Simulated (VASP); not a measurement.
# Bi2Te5 (P4/mmm) in VASP: a series of runs, part 2 of 2

VASP 6.6.1. The steps go on from the part before.

**4. Single point, PBE**

This run uses another cell than the first one, of 36.67 Å³/atom.

Contents of INCAR:

```
PREC = Accurate
ENCUT = 520
EDIFF = 1E-7
ISMEAR = 0
SIGMA = 0.1
LREAL = False
LASPH = True
NELM = 80
ALGO = Normal
ISIF = 2
LWAVE = False
LCHARG = False
GGA = PE
NBANDS = 39
```

Contents of KPOINTS:

```
Automatic mesh
0
Gamma
  4 4 4
```

Contents of POSCAR:

```
Bi2Te5
1.0
    7.4673683600      0.0000000000      0.0000000000
    0.0000000000      7.4673683600      0.0000000000
    0.0000000000      0.0000000000      4.6035767600
Bi Te
2 5
Direct
    0.5000000000      0.0000000000      0.0000000000
    0.0000000000      0.5000000000      0.0000000000
    0.6685171600      0.6685171600      0.0000000000
    0.3314828400      0.3314828400      0.0000000000
    0.3314828400      0.6685171600      0.0000000000
    0.6685171600      0.3314828400      0.0000000000
    0.5000000000      0.5000000000      0.5000000000
```

Potentials or basis: VASP PAW PBE potentials, release 64 (Bi_d, Te).

On the command line:

```console
> cat potpaw_PBE.64/Bi_d/POTCAR potpaw_PBE.64/Te/POTCAR > POTCAR
> mpirun -np 1 vasp_std > vasp.out
```

OUTCAR:

```text
PREC = Accurate
   ENCUT = 520
   EDIFF = 1E-7
   ISMEAR = 0
   LREAL = False
   LASPH = True
   NELM = 80
   ISIF = 2
   GGA = PE

 ion  position               nearest neighbor table
   1  0.500  0.000  0.000-   3 2.78   4 2.78   5 2.78   6 2.78
   2  0.000  0.500  0.000-   3 2.78   4 2.78   5 2.78   6 2.78
   3  0.669  0.669  0.000-   5 2.52   6 2.52   1 2.78   2 2.78   7 2.91   7 2.91   4 3.56
   4  0.331  0.331  0.000-   5 2.52   6 2.52   1 2.78   2 2.78   7 2.91   7 2.91   3 3.56
   5  0.331  0.669  0.000-   3 2.52   4 2.52   1 2.78   2 2.78   7 2.91   7 2.91   6 3.56
   6  0.669  0.331  0.000-   3 2.52   4 2.52   1 2.78   2 2.78   7 2.91   7 2.91   5 3.56
   7  0.500  0.500  0.500-   3 2.91   4 2.91   5 2.91   6 2.91   3 2.91   4 2.91   5 2.91   6 2.91

  LATTYP: Found a simple tetragonal cell.
 ALAT       =     7.4673683600
 C/A-ratio  =     0.6164925229

  Lattice vectors:

 A1 = (   7.4673683600,   0.0000000000,   0.0000000000)
 A2 = (   0.0000000000,   7.4673683600,   0.0000000000)
 A3 = (   0.0000000000,   0.0000000000,   4.6035767600)

Analysis of symmetry for initial positions (statically):
=====================================================================
 Subroutine PRICEL returns:
 Original cell was already a primitive cell.

 Routine SETGRP: Setting up the symmetry group for a
 simple tetragonal supercell.

 Subroutine GETGRP returns: Found 16 space group operations
 (whereof 16 operations were pure point group operations)
 out of a pool of 16 trial point group operations.

The static configuration has the point symmetry D_4h.

Analysis of symmetry for dynamics (positions and initial velocities):
=====================================================================
 Subroutine PRICEL returns:
 Original cell was already a primitive cell.

 Routine SETGRP: Setting up the symmetry group for a
 simple tetragonal supercell.

 Subroutine GETGRP returns: Found 16 space group operations
 (whereof 16 operations were pure point group operations)
 out of a pool of 16 trial point group operations.

The dynamic configuration has the point symmetry D_4h.

 Subroutine INISYM returns: Found 16 space group operations
 (whereof 16 operations are pure point group operations),
 and found     1 'primitive' translations

----------------------------------------------------------------------------------------

                                     Primitive cell

  volume of cell :     256.7028

  direct lattice vectors                    reciprocal lattice vectors
     7.467368360  0.000000000  0.000000000     0.133915986  0.000000000  0.000000000
     0.000000000  7.467368360  0.000000000     0.000000000  0.133915986  0.000000000
     0.000000000  0.000000000  4.603576760     0.000000000  0.000000000  0.217222402

  length of vectors
     7.467368360  7.467368360  4.603576760     0.133915986  0.133915986  0.217222402

  position of ions in fractional coordinates (direct lattice)
     0.500000000  0.000000000  0.000000000
     0.000000000  0.500000000  0.000000000
     0.668517160  0.668517160  0.000000000
     0.331482840  0.331482840  0.000000000
     0.331482840  0.668517160  0.000000000
     0.668517160  0.331482840  0.000000000
[... 41 lines left out ...]
  0.250000  0.000000  0.000000      4.000000
  0.500000  0.000000  0.000000      2.000000
  0.250000  0.250000  0.000000      4.000000
  0.500000  0.250000  0.000000      4.000000
  0.500000  0.500000  0.000000      1.000000
[... 10 lines left out ...]
  0.500000  0.250000  0.500000      4.000000
  0.500000  0.500000  0.500000      1.000000
   k-points           NKPTS =     18   k-points in BZ     NKDIM =     18   number of bands    NBANDS=     39
   number of dos      NEDOS =    301   number of ions     NIONS =      7
   total plane-waves  NPLWV = 112896
   dimension x,y,z NGX =    56 NGY =   56 NGZ =   36
   dimension x,y,z NGXF=   112 NGYF=  112 NGZF=   72
   ions per type =               2   5
   NGX,Y,Z   is equivalent  to a cutoff of  12.47, 12.47, 13.00 a.u.
   NGXF,Y,Z  is equivalent  to a cutoff of  24.93, 24.93, 26.00 a.u.
 SYSTEM =  unknown system
   PREC   = accura    normal or accurate (medium, high low for compatibility)
   ISTART =      0    job   : 0-new  1-cont  2-samecut
   ICHARG =      2    charge: 1-file 2-atom 10-const
   ISPIN  =      1    spin polarized calculation?
   LNONCOLLINEAR =      F non collinear calculations
   LSORBIT =      F    spin-orbit coupling
   LASPH  =      T    aspherical Exc in radial PAW
   ENCUT  =  520.0 eV  38.22 Ry    6.18 a.u.  13.88 13.88  8.56*2*pi/ulx,y,z
   NELM   =     80;   NELMIN=  2; NELMDL= -5     # of ELM steps
   EDIFF  = 0.1E-06   stopping-criterion for ELM
   LREAL  =      F    real-space projection
   EDIFFG = 0.1E-05   stopping-criterion for IOM
   NSW    =      0    number of steps for IOM
   IBRION =     -1    ionic relax: 0-MD 1-quasi-New 2-CG
   NFREE  =      0    steps in history (QN), initial steepest desc. (CG)
   ISIF   =      2    stress and relaxation
   ISYM   =      2    0-nonsym 1-usesym 2-fastsym
   POTIM  = 0.5000    time-step for ionic-motion
   TEBEG  =    0.0;   TEEND  =   0.0 temperature during run
   PSTRESS=    0.0 pullay stress
   NELECT =      60.0000    total number of electrons
   NUPDOWN=      -1.0000    fix difference up-down
   EMIN   =  10.00;   EMAX   =-10.00  energy-range for DOS
   EFERMI =   0.00;   METHOD = LEGACY
   ISMEAR =     0;   SIGMA  =   0.10  broadening in eV -4-tet -1-fermi 0-gaus
   EFERMI_NEDOS =   21; number of points for ismear=-14 and -15
   IALGO  =     38    algorithm
   IMIX   =      4    mixing-type and parameters
     AMIX     =   0.40;   BMIX     =  1.00
     AMIX_MAG =   1.60;   BMIX_MAG =  1.00
  volume/ion in A,a.u.               =      36.67       247.47
  Fermi-wavevector in a.u.,A,eV,Ry     =   1.008436  1.905668 13.836356  1.016943
  Thomas-Fermi vector in A             =   2.141303
   LORBIT       =      0    0 simple, 1 ext, 2 COOP (PROOUT), +10 PAW based schemes
   GGA     = PE    functional components
   LHFCALC =     F    Hartree Fock is set to
   AEXX    =    0.0000 exact exchange contribution
   IVDW    =     0    specifies the selected vdW correction
   LEPSILON=     F    determine dielectric tensor
   LRPA    =     F    only Hartree local field effects (RPA)
 non-spin polarized calculation
 Gauss-broadening in eV      SIGMA  =   0.10
  energy-cutoff  :      520.00
  volume of cell :      256.70
 maximum number of plane-waves:      6942
 NGX is ok and might be reduce to    56

 number of electron      60.0000019 magnetization

 Free energy of the ion-electron system (eV)
  ---------------------------------------------------
  ext. energy  EPLUGINS =         0.00000000
  ---------------------------------------------------
  free energy    TOTEN  =       -10.92005168 eV

  energy without entropy =      -10.89150738  energy(sigma->0) =      -10.90577953

 E-fermi :   5.6860     XC(G=0):  -8.1608

 val. band max:        5.6746368138   @ k =   0.5000   0.0000   0.5000
 cond. band min:       5.6968973231   @ k =   0.5000   0.2500   0.5000
 fundamental gap:      0.0222605093
 Fermi energy:         5.6859778691

 k-point     1 :       0.0000    0.0000    0.0000
  band No.  band energies     occupation
      1     -17.2719      2.00000
      2     -17.2570      2.00000
      3     -17.2210      2.00000
      4     -17.2016      2.00000
      5     -17.0427      2.00000
      6     -17.0427      2.00000
[... 745 lines left out ...]
     38       9.3966      0.00000
     39      10.0642      0.00000

------------------------ aborting loop because EDIFF is reached ----------------------------------------

  FORCE on cell =-STRESS in cart. coord.  units (eV):
  Direction    XX          YY          ZZ          XY          YZ          ZX
  --------------------------------------------------------------------------------------
  -------------------------------------------------------------------------------------
  Total       61.3160530     61.3160530     18.8125568      0.0000000      0.0000000      0.0000000
  in kB      382.6962739    382.6962739    117.4161585      0.0000000      0.0000000      0.0000000
  external PRESSURE =     294.2695688 kB  Pullay stress =       0.0000000 kB

 VOLUME and BASIS-vectors are now :
 -----------------------------------------------------------------------------
  energy-cutoff  :      520.00
  volume of cell :      256.70
      direct lattice vectors                 reciprocal lattice vectors
     7.467368360  0.000000000  0.000000000     0.133915986  0.000000000  0.000000000
     0.000000000  7.467368360  0.000000000     0.000000000  0.133915986  0.000000000
     0.000000000  0.000000000  4.603576760     0.000000000  0.000000000  0.217222402

 POSITION                                       TOTAL-FORCE (eV/Angst)
 -----------------------------------------------------------------------------------
      3.73368      0.00000      0.00000         0.000000      0.000000      0.000000
      0.00000      3.73368      0.00000         0.000000      0.000000      0.000000
      4.99206      4.99206      0.00000         5.936953      5.936953      0.000000
      2.47530      2.47530      0.00000        -5.936953     -5.936953      0.000000
      2.47530      4.99206      0.00000        -5.936953      5.936953      0.000000
      4.99206      2.47530      0.00000         5.936953     -5.936953     -0.000000
      3.73368      3.73368      2.30179         0.000000      0.000000      0.000000
 -----------------------------------------------------------------------------------
    total drift:                                0.000000     -0.000000      0.000000

  FREE ENERGIE OF THE ION-ELECTRON SYSTEM (eV)
  ---------------------------------------------------
  free  energy   TOTEN  =       -10.9200516797 eV

  energy  without entropy=      -10.8915073806  energy(sigma->0) =      -10.90577953
```

Wall time 2 min (1 thread of Intel Xeon 6975P-C (Granite Rapids), shared host); peak memory 0.4 GiB.

Results:

| Quantity | Value |
| --- | --- |
| Free energy | -10.9201 eV |
| Pressure | 29.4 GPa |
| Largest force | 8.396 eV/Å |
| Band gap on the k mesh | zero (bands 30 and 31 overlap by 1.31 eV) |

Forces on the atoms (eV/Å):
```
Bi   0.000  0.000  0.000
Bi   0.000  0.000  0.000
Te   5.937  5.937  0.000
Te  -5.937 -5.937  0.000
Te  -5.937  5.937  0.000
Te   5.937 -5.937  0.000
Te   0.000  0.000  0.000
```

Stress tensor (GPa, compression positive):
```
38.27  0.00  0.00
 0.00 38.27  0.00
 0.00  0.00 11.74
```

Levels at points of the mesh, in eV from the Fermi level:
| k point | band 28 | band 29 | band 30 | band 31 | band 32 | band 33 |
| --- | --- | --- | --- | --- | --- | --- |
| (0.00, 0.00, 0.00) | -1.26 | -0.92 | -0.50 | -0.32 | 1.57 | 1.58 |
| (0.50, 0.00, 0.00) | -1.25 | -0.69 | -0.54 | 0.93 | 0.98 | 2.05 |
| (0.50, 0.50, 0.00) | -0.92 | -0.58 | 0.93 | 0.93 | 1.18 | 1.68 |
| (0.00, 0.00, 0.50) | -1.73 | -0.09 | 0.48 | 1.61 | 1.61 | 1.70 |
| (0.50, 0.00, 0.50) | -1.34 | -0.70 | -0.01 | 1.12 | 1.84 | 1.86 |
| (0.50, 0.50, 0.50) | -1.34 | -0.60 | 0.03 | 1.99 | 2.17 | 2.17 |

Caveat: the stress differs along the axes, from 12 to 38 GPa; spin-orbit coupling is left out, which moves the levels of the heavy elements; forces of over 1 eV/Å act on the atoms, so gaps and moduli don't describe the material at rest.

**5. The runs side by side**

```tsv
cell	k mesh	gap on the mesh (eV)	pressure (GPa)	largest force (eV/Å)
a = 9.037, b = 9.037, c = 3.238 Å, 7 atoms, atomic positions A	2 × 2 × 6	none	-0.1	0.02
a = 8.784, b = 8.784, c = 3.306 Å, 7 atoms, atomic positions B	4 × 4 × 4	none	0.1	0.01
a = 7.467, b = 7.467, c = 4.604 Å, 7 atoms, atomic positions C	4 × 4 × 4	none	29.4	8.40
```

Alike in all rows: task single point; level PBE; potentials or basis VASP PAW PBE potentials, release 64 (Bi_d, Te); no spin polarisation; cutoff (eV) 520; smearing gaussian 0.1 eV.

Caveats: some runs use coarse meshes; spin-orbit coupling is left out, which moves the levels of the heavy elements; the stress differs along the axes, from 12 to 38 GPa (at least some runs); forces of over 1 eV/Å act on the atoms, so gaps and moduli don't describe the material at rest (at least some runs).

Total energies depend on the potentials used, so only differences within one code and one set of settings carry meaning.

The gap in the log of VASP goes by the Fermi energy; the results here count the filled bands.